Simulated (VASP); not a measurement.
# SiO2 (P1) in VASP: notebook

Runs on SiO2. Level: PBE. Tasks: single point.

All numbers are computed with VASP 6.6.1; they aren't measurements. Logs are shortened: lines on timing, memory, paths and dates and some standing lists are left out, and cuts for length are marked.

**1. The cell of the first run**

The typed cell holds 18 atoms: a = 5.101 Å, b = 7.214 Å, c = 8.835 Å, α = 114.09°, β = 106.78°, γ = 90.00°.

**2. Single point, PBE (dynamics (nvt langevin) at 1200 K, volume x 1.04, from the last frame before)**

INCAR

```
SYSTEM = SiO2
ALGO = Normal
EDIFF = 1E-6
ENCUT = 520
GGA = PE
ISIF = 2
ISMEAR = -1
LASPH = .TRUE.
LCHARG = .FALSE.
LREAL = Auto
LWAVE = .FALSE.
NBANDS = 63
NELM = 100
PREC = Accurate
SIGMA = 0.1034
```

KPOINTS

```
Automatic mesh
0
Gamma
  2 2 2
  0.5 0.5 0.5
```

POSCAR

```
SiO2
1.0
    0.0000000000      3.6068474776     -3.6068474776
    7.2136949552      0.0000000000      0.0000000000
   -3.6068474776     -7.2136949552     -3.6068474776
Si O
6 12
Direct
    0.0256422450      0.5099044742      0.0167313239
    0.2922296197      0.8520789098      0.6795101120
    0.6509962919      0.1775217381      0.3394736468
    0.7869422492      0.5978752027      0.6847872966
    0.1482620682      0.9468213413      0.3488371330
    0.5439263361      0.2784537854      0.0319394339
    0.9138959587      0.6080335659      0.8842743383
    0.2373699855      0.9897830046      0.5578504994
    0.4930967216      0.2339500553      0.1804529682
    0.0323914445      0.7191824761      0.1954085956
    0.3869296781      0.0335048360      0.8764470043
    0.6877134900      0.3690961913      0.5313885173
    0.8841783173      0.3351923919      0.0626066580
    0.0176787810      0.6896389942      0.6338275593
    0.4675889431      0.0110955621      0.3620086538
    0.3224830938      0.4327737291     -0.0249088252
    0.4998790988      0.7066815779      0.6820267141
    0.9329877927      0.0890101865      0.3012141046
```

Potentials or basis: VASP PAW PBE potentials, release 64 (Si, O).

Launch:

```
cat potpaw_PBE.64/Si/POTCAR potpaw_PBE.64/O/POTCAR > POTCAR
mpirun -np 1 vasp_std > vasp.out
```

OUTCAR:

```text
SYSTEM = SiO2
   EDIFF = 1E-6
   ENCUT = 520
   GGA = PE
   ISIF = 2
   ISMEAR = -1
   LASPH = .TRUE.
   LREAL = Auto
   NELM = 100
   PREC = Accurate

 ion  position               nearest neighbor table
   1  0.026  0.510  0.017-   7 1.58  10 1.67  13 1.69  16 1.70   6 3.04   6 3.13
   2  0.292  0.852  0.680-  17 1.49  11 1.62  14 1.67   8 1.71   4 3.12
   3  0.651  0.178  0.339-   9 1.61  15 1.63  18 1.64  12 1.65   6 2.99   5 3.03   5 3.10
   4  0.787  0.598  0.685-  14 1.60  12 1.61  17 1.66   7 1.66   2 3.12
   5  0.148  0.947  0.349-  18 1.59  10 1.61  15 1.65   8 1.66   3 3.03   3 3.10
   6  0.544  0.278  0.032-   9 1.56  13 1.70  16 1.70  11 1.74   3 2.99   1 3.04   1 3.13
   7  0.914  0.608  0.884-   1 1.58   4 1.66
   8  0.237  0.990  0.558-   5 1.66   2 1.71
   9  0.493  0.234  0.180-   6 1.56   3 1.61
  10  0.032  0.719  0.195-   5 1.61   1 1.67
  11  0.387  0.034  0.876-   2 1.62   6 1.74
  12  0.688  0.369  0.531-   4 1.61   3 1.65
  13  0.884  0.335  0.063-   1 1.69   6 1.70
  14  0.018  0.690  0.634-   4 1.60   2 1.67
  15  0.468  0.011  0.362-   3 1.63   5 1.65
  16  0.322  0.433  0.975-   1 1.70   6 1.70
  17  0.500  0.707  0.682-   2 1.49   4 1.66
  18  0.933  0.089  0.301-   5 1.59   3 1.64

  LATTYP: Found a body centered orthorhombic cell.
 ALAT       =     5.1008526202
 B/A-ratio  =     1.4142135624
 C/A-ratio  =     3.0000000000

  Lattice vectors:

 A1 = (   3.6068474776,   7.2136949552,   3.6068474776)
 A2 = (  -3.6068474776,   3.6068474776,   7.2136949552)
 A3 = (   3.6068474776,  -7.2136949552,  -3.6068474776)

Analysis of symmetry for initial positions (statically):
=====================================================================
 Subroutine PRICEL returns:
 Original cell was already a primitive cell.

 Routine SETGRP: Setting up the symmetry group for a
 body centered orthorhombic supercell.

 Subroutine GETGRP returns: Found  1 space group operations
 (whereof  1 operations were pure point group operations)
 out of a pool of  8 trial point group operations.

The static configuration has the point symmetry C_1 .

Analysis of symmetry for dynamics (positions and initial velocities):
=====================================================================
 Subroutine PRICEL returns:
 Original cell was already a primitive cell.

 Routine SETGRP: Setting up the symmetry group for a
 body centered orthorhombic supercell.

 Subroutine GETGRP returns: Found  1 space group operations
[... 117 lines left out ...]
   NELM   =    100;   NELMIN=  2; NELMDL= -5     # of ELM steps
   EDIFF  = 0.1E-05   stopping-criterion for ELM
   LREAL  =      T    real-space projection
   EDIFFG = 0.1E-04   stopping-criterion for IOM
   NSW    =      0    number of steps for IOM
   IBRION =     -1    ionic relax: 0-MD 1-quasi-New 2-CG
   NFREE  =      0    steps in history (QN), initial steepest desc. (CG)
   ISIF   =      2    stress and relaxation
   ISYM   =      2    0-nonsym 1-usesym 2-fastsym
   POTIM  = 0.5000    time-step for ionic-motion
   TEBEG  =    0.0;   TEEND  =   0.0 temperature during run
   PSTRESS=    0.0 pullay stress
   NELECT =      96.0000    total number of electrons
   NUPDOWN=      -1.0000    fix difference up-down
   EMIN   =  10.00;   EMAX   =-10.00  energy-range for DOS
   EFERMI =   0.00;   METHOD = LEGACY
   ISMEAR =    -1;   SIGMA  =   0.10  broadening in eV -4-tet -1-fermi 0-gaus
   EFERMI_NEDOS =   21; number of points for ismear=-14 and -15
   IALGO  =     38    algorithm
   IMIX   =      4    mixing-type and parameters
     AMIX     =   0.40;   BMIX     =  1.00
     AMIX_MAG =   1.60;   BMIX_MAG =  1.00
  volume/ion in A,a.u.               =      15.64       105.55
  Fermi-wavevector in a.u.,A,eV,Ry     =   1.143722  2.161321 17.797773  1.308099
  Thomas-Fermi vector in A             =   2.280416
   LORBIT       =      0    0 simple, 1 ext, 2 COOP (PROOUT), +10 PAW based schemes
   GGA     = PE    functional components
[... 5 lines left out ...]
 non-spin polarized calculation
  energy-cutoff  :      520.00
  volume of cell :      281.54
 maximum number of plane-waves:      7587
 NGX is ok and might be reduce to    40
   NGX = 19   NGY = 27   NGZ = 33

 number of electron      95.9999999 magnetization

 Free energy of the ion-electron system (eV)
  ---------------------------------------------------
  ext. energy  EPLUGINS =         0.00000000
  ---------------------------------------------------
  free energy    TOTEN  =      -139.27047991 eV

  energy without entropy =     -139.27047991  energy(sigma->0) =     -139.27047991

 E-fermi :   2.3853     XC(G=0):  -7.9996

 val. band max:       -0.1763130055   @ k =  -0.2500   0.2500   0.0000
 cond. band min:       5.2032411260   @ k =  -0.2500   0.2500   0.0000
 fundamental gap:      5.3795541315
 Fermi energy:         2.3852871461

 k-point     1 :       0.2500    0.2500    0.2500
  band No.  band energies     occupation
      1     -19.5250      2.00000
      2     -19.4082      2.00000
      3     -19.1314      2.00000
      4     -18.7156      2.00000
      5     -18.3820      2.00000
      6     -18.1183      2.00000
[... 493 lines left out ...]
     59       9.0710      0.00000
     60       9.2856      0.00000
 [bands above 60 left out]

------------------------ aborting loop because EDIFF is reached ----------------------------------------

  FORCE on cell =-STRESS in cart. coord.  units (eV):
  Direction    XX          YY          ZZ          XY          YZ          ZX
  --------------------------------------------------------------------------------------
  -------------------------------------------------------------------------------------
  Total        0.2450958      0.5910121     -3.0755419     -1.7846805      1.9565150      3.9513294
  in kB        1.3947999      3.3633522    -17.5024019    -10.1563225     11.1342041     22.4863640
  external PRESSURE =      -4.2480833 kB  Pullay stress =       0.0000000 kB

 VOLUME and BASIS-vectors are now :
 -----------------------------------------------------------------------------
  energy-cutoff  :      520.00
  volume of cell :      281.54
      direct lattice vectors                 reciprocal lattice vectors
     0.000000000  3.606847478 -3.606847478     0.000000000  0.092416809 -0.184833617
     7.213694955  0.000000000  0.000000000     0.138625213 -0.046208404 -0.046208404
    -3.606847478 -7.213694955 -3.606847478     0.000000000 -0.092416809 -0.092416809

 POSITION                                       TOTAL-FORCE (eV/Angst)
 -----------------------------------------------------------------------------------
      3.61795     -0.02821     -0.15284        -0.468358     -0.821404     -2.791551
      3.69575     -3.84775     -3.50492         4.560189     -3.334414      2.884861
      0.05616     -0.10081     -3.57247        -0.689484     -1.539954     -0.622347
      1.84297     -2.10147     -5.30830        -0.039066     -0.549701      0.348050
      5.57188     -1.98165     -1.79296        -1.038406      0.864400     -2.334104
      1.89348      1.73146     -2.07706        -0.428567      2.567767      3.318055
[... 10 lines left out ...]
      2.63782     -3.11695     -4.26295        -3.849830      4.834528     -3.881401
     -0.44434      1.19228     -4.45158         1.330520     -1.181734      0.595546
 -----------------------------------------------------------------------------------
    total drift:                               -0.012409     -0.007866     -0.011959

  FREE ENERGIE OF THE ION-ELECTRON SYSTEM (eV)
  ---------------------------------------------------
  free  energy   TOTEN  =      -139.2704799113 eV

  energy  without entropy=     -139.2704799112  energy(sigma->0) =     -139.27047991
```

stdout:

```text
POSCAR found type information on POSCAR SiO
 POSCAR found :  2 types and      18 ions
 scaLAPACK will be used
 LDA part: xc-table for (Slater+PW92), standard interpolation
 POSCAR, INCAR and KPOINTS ok, starting setup
 FFT: planning ... GRIDC
 FFT: planning ... GRID_SOFT
 FFT: planning ... GRID
 WAVECAR not read
 entering main loop
```

Wall time 3.6 min (1 thread of Intel Xeon 6975P-C (Granite Rapids), shared host); peak memory 0.38 GiB.

Results:

| Item | Value |
| --- | --- |
| Free energy | -139.2705 eV |
| Pressure | -0.4 GPa |
| Largest force | 7.298 eV/Å |
| Band gap on the k mesh | 5.38 eV, direct |

Forces in eV/Å, atoms in the order of the input:
```
Si  -0.468 -0.821 -2.792
Si   4.560 -3.334  2.885
Si  -0.689 -1.540 -0.622
Si  -0.039 -0.550  0.348
Si  -1.038  0.864 -2.334
Si  -0.429  2.568  3.318
O    0.727  1.381  2.682
O   -2.434 -0.651  0.827
O   -0.232 -2.467 -1.663
O   -1.113  0.253 -0.629
O    1.884 -0.070 -1.188
O   -0.281  0.751 -0.009
O    0.920  0.019  2.422
O    1.629 -0.388 -0.015
O    0.327  1.358  1.063
O   -0.804 -1.025 -1.008
O   -3.850  4.835 -3.881
O    1.331 -1.182  0.596
```

Levels at points of the mesh, in eV from the valence-band top:
```
           k point  band 45  band 46  band 47  band 48  band 49  band 50  band 51  band 52
(0.25, 0.25, 0.25)    -0.58    -0.30    -0.11    -0.08     5.74     6.54     7.21     7.77
```

Caveat: the k points lie up to 0.65 Å⁻¹ apart; forces of over 1 eV/Å act on the atoms, so gaps and moduli don't describe the material at rest. A k mesh can miss the band edges.

**3. Single point, PBE (dynamics (nvt langevin) at 1200 K, volume x 1.04, from the last frame before)**

INCAR

```
SYSTEM = SiO2
PREC = Accurate
ENCUT = 520
EDIFF = 1E-6
ISMEAR = -1
SIGMA = 0.1034
LREAL = Auto
LASPH = .True.
NELM = 100
ALGO = Normal
ISIF = 2
LWAVE = .False.
LCHARG = .False.
GGA = PE
NBANDS = 63
```

KPOINTS is that of step 2.

POSCAR

```
SiO2
1.0
    0.0000000000      3.6068474776     -3.6068474776
    7.2136949552      0.0000000000      0.0000000000
   -3.6068474776     -7.2136949552     -3.6068474776
Si O
6 12
Direct
   -0.0037219021      0.5285495654      0.0022036788
    0.2863515410      0.8427274378      0.6644699233
    0.6586041360      0.2056627488      0.3445064814
    0.7578948145      0.6127038955      0.6710078580
    0.1615215698      0.9432441177      0.3448261511
    0.5226480128      0.2703494319     -0.0012741505
    0.8388460243      0.6500657933      0.8695239687
    0.2490958302      0.9461007675      0.5379324591
    0.5878930783      0.3127274368      0.2047204208
    0.0536681043      0.6911671985      0.2024999221
    0.4350034233      0.0193294838      0.8554850237
    0.7297252471      0.3648428925      0.5482342532
    0.7962769014      0.3297693736     -0.0465515480
    0.0475244197      0.6972348703      0.6598101754
    0.3959194307      0.0268772108      0.2986153439
    0.2986152515      0.4605745535     -0.0326076074
    0.4909398982      0.6762879075      0.5789029560
    0.9344905824      0.0977097042      0.3310530893
```

Potentials or basis: VASP PAW PBE potentials, release 64 (Si, O).

Launch:

```
cat potpaw_PBE.64/Si/POTCAR potpaw_PBE.64/O/POTCAR > POTCAR
mpirun -np 1 vasp_std > vasp.out
```

OUTCAR:

```text
SYSTEM = SiO2
   PREC = Accurate
   ENCUT = 520
   EDIFF = 1E-6
   ISMEAR = -1
   LREAL = Auto
   LASPH = .True.
   NELM = 100
   ISIF = 2
   GGA = PE

 ion  position               nearest neighbor table
   1  0.996  0.529  0.002-  13 1.59  10 1.61  16 1.69   7 1.76   6 3.04   4 3.13
   2  0.286  0.843  0.664-   8 1.55  14 1.59  11 1.60  17 1.68   4 2.92   5 3.09
   3  0.659  0.206  0.345-  18 1.62  12 1.62   9 1.67  15 1.70   4 3.07
   4  0.758  0.613  0.671-  17 1.55   7 1.59  14 1.64  12 1.65   2 2.92   3 3.07   1 3.13
   5  0.162  0.943  0.345-  15 1.56  18 1.62   8 1.63  10 1.71   2 3.09
   6  0.523  0.270  0.999-   9 1.65  13 1.66  11 1.70  16 1.84   1 3.04
   7  0.839  0.650  0.870-   4 1.59   1 1.76
   8  0.249  0.946  0.538-   2 1.55   5 1.63
   9  0.588  0.313  0.205-   6 1.65   3 1.67
  10  0.054  0.691  0.202-   1 1.61   5 1.71
  11  0.435  0.019  0.855-   2 1.60   6 1.70
  12  0.730  0.365  0.548-   3 1.62   4 1.65
  13  0.796  0.330  0.953-   1 1.59   6 1.66
  14  0.048  0.697  0.660-   2 1.59   4 1.64
  15  0.396  0.027  0.299-   5 1.56   3 1.70
  16  0.299  0.461  0.967-   1 1.69   6 1.84
  17  0.491  0.676  0.579-   4 1.55   2 1.68
[... 209 lines left out ...]
 k-point     1 :       0.2500    0.2500    0.2500
  band No.  band energies     occupation
      1     -19.5779      2.00000
      2     -19.3034      2.00000
      3     -19.1422      2.00000
      4     -18.5867      2.00000
      5     -18.3919      2.00000
      6     -18.1913      2.00000
[... 493 lines left out ...]
     59       9.2814      0.00000
     60       9.3472      0.00000
 [bands above 60 left out]

------------------------ aborting loop because EDIFF is reached ----------------------------------------

  FORCE on cell =-STRESS in cart. coord.  units (eV):
  Direction    XX          YY          ZZ          XY          YZ          ZX
  --------------------------------------------------------------------------------------
  -------------------------------------------------------------------------------------
  Total       -5.4713901     -0.9161406     -0.1766949      4.1343515     -1.8517328     -0.0180213
  in kB      -31.1367788     -5.2136051     -1.0055417     23.5279125    -10.5379059     -0.1025560
  external PRESSURE =     -12.4519752 kB  Pullay stress =       0.0000000 kB

 VOLUME and BASIS-vectors are now :
 -----------------------------------------------------------------------------
  energy-cutoff  :      520.00
  volume of cell :      281.54
      direct lattice vectors                 reciprocal lattice vectors
     0.000000000  3.606847478 -3.606847478     0.000000000  0.092416809 -0.184833617
     7.213694955  0.000000000  0.000000000     0.138625213 -0.046208404 -0.046208404
    -3.606847478 -7.213694955 -3.606847478     0.000000000 -0.092416809 -0.092416809

 POSITION                                       TOTAL-FORCE (eV/Angst)
 -----------------------------------------------------------------------------------
      3.80485      3.57753     -3.60137         2.516053      2.166484     -0.329731
      3.68254     -3.76046     -3.42947        -2.137143      0.724994     -0.585738
      0.24101     -0.10968     -3.61807        -1.128537     -0.568236      0.474199
      1.99964     -2.10684     -5.15383        -2.332557      2.600513     -2.077472
      5.56054     -1.90489     -1.82632        -1.686150     -0.616156      1.702935
     -1.65203     -5.31939     -5.48736         1.661989      0.167067      1.499584
[... 10 lines left out ...]
      2.79052     -2.40528     -3.85876         1.556461     -1.779695      0.916658
     -0.48921      0.98245     -4.56462        -0.385345     -0.026195      0.721331
 -----------------------------------------------------------------------------------
    total drift:                               -0.011418     -0.001709      0.002739

  FREE ENERGIE OF THE ION-ELECTRON SYSTEM (eV)
  ---------------------------------------------------
  free  energy   TOTEN  =      -140.1207396585 eV

  energy  without entropy=     -140.1207396583  energy(sigma->0) =     -140.12073966
```

stdout:

```text
POSCAR found type information on POSCAR SiO
 POSCAR found :  2 types and      18 ions
 scaLAPACK will be used
 LDA part: xc-table for (Slater+PW92), standard interpolation
 POSCAR, INCAR and KPOINTS ok, starting setup
 FFT: planning ... GRIDC
 FFT: planning ... GRID_SOFT
 FFT: planning ... GRID
 WAVECAR not read
 entering main loop
```

Wall time 3.1 min (1 thread of Intel Xeon 6975P-C (Granite Rapids), shared host); peak memory 0.38 GiB.

Results:

```yaml
Free_energy: -140.1207 eV
Pressure: -1.2 GPa
Largest_force: 4.064 eV/Å
Band_gap_on_the_k_mesh: 5.62 eV, indirect (least direct gap 5.67 eV)
```

Forces in eV/Å, atoms in the order of the input:
```
Si   2.516  2.166 -0.330
Si  -2.137  0.725 -0.586
Si  -1.129 -0.568  0.474
Si  -2.333  2.601 -2.077
Si  -1.686 -0.616  1.703
Si   1.662  0.167  1.500
O   -2.120 -1.894 -1.874
O    2.922  0.946  2.088
O   -0.651  0.227  0.471
O    1.543 -1.025 -0.807
O    1.632 -2.206 -1.730
O   -0.105  0.234  0.598
O   -1.317 -1.254  0.916
O    0.880 -0.269  0.692
O    1.863  2.488 -2.199
O   -2.711  0.083 -0.476
O    1.556 -1.780  0.917
O   -0.385 -0.026  0.721
```

Stress tensor (GPa, compression positive):
```
-3.11  2.35 -0.01
 2.35 -0.52 -1.05
-0.01 -1.05 -0.10
```

Caveat: the k points lie up to 0.65 Å⁻¹ apart; forces of over 1 eV/Å act on the atoms, so gaps and moduli don't describe the material at rest. A k mesh can miss the band edges.

(Part 1 of 2 ends here.)
